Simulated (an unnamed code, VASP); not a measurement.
Two plane-wave programs on SnPb2O3

```
Sn Pb O
1.0
     3.90251    0.00000    0.00000
     0.00000    3.90251    0.00000
     0.00000    0.00000   15.39672
Sn Pb O
2 4 6
Direct
  0.50000 0.50000 0.07532
  0.50000 0.50000 0.40866
  0.50000 0.50000 0.74199
  0.00000 0.00000 0.25801
  0.00000 0.00000 0.59134
  0.00000 0.00000 0.92468
  0.50000 0.00000 0.00000
  0.50000 0.00000 0.33333
  0.50000 0.00000 0.66667
  0.00000 0.50000 0.00000
  0.00000 0.50000 0.33333
  0.00000 0.50000 0.66667
```

Alike in both runs: task relaxation of cell and atoms; functional PBE; k mesh 4 × 4 × 1; occupations gaussian, width 0.1 eV; no spin polarisation.

|  | VASP | unnamed code |
| --- | --- | --- |
| version | VASP 6.6.1 | unnamed code |
| potentials or method | VASP PAW PBE potentials, release 64 (Sn_d, Pb_d, O) | scalar-relativistic, plane waves, PAW |
| plane-wave cutoff (eV) | 600 | 420 |
| valence electrons in the cell | 120 | 120 |

|  | VASP | unnamed code | unnamed code less VASP |
| --- | --- | --- | --- |
| gap on the k mesh at the Fermi level, each at its own relaxed structure (eV) | 1.20 | 1.17 | -0.023 |
| relaxed volume (Å³/atom) | 20.95 | 20.93 | -0.027 |
| relaxed length of the cell vector where the two differ most in proportion (Å) | 15.776 | 15.843 | +0.0669 |

Neither program's run includes spin-orbit coupling.

How long it took:

|  | VASP | unnamed code |
| --- | --- | --- |
| wall time | not given | 19 s |
| run on | 1 core | 1 thread |
| processor | Intel Xeon Platinum 8488C (Sapphire Rapids) | AMD EPYC 9R45 (Zen 5) |
| launch command | `mpirun -np 1 vasp_std > vasp.out` | `dft run input.yaml --threads 1 --pin off --max-ram 2560MiB --backend cpu --events-out ev --progress --plain --runs-dir out` |

Each run was timed once on a host shared with other jobs, which can slow it. The unnamed code's time covers its whole relaxation, of 6 steps. The unnamed code was a development build.
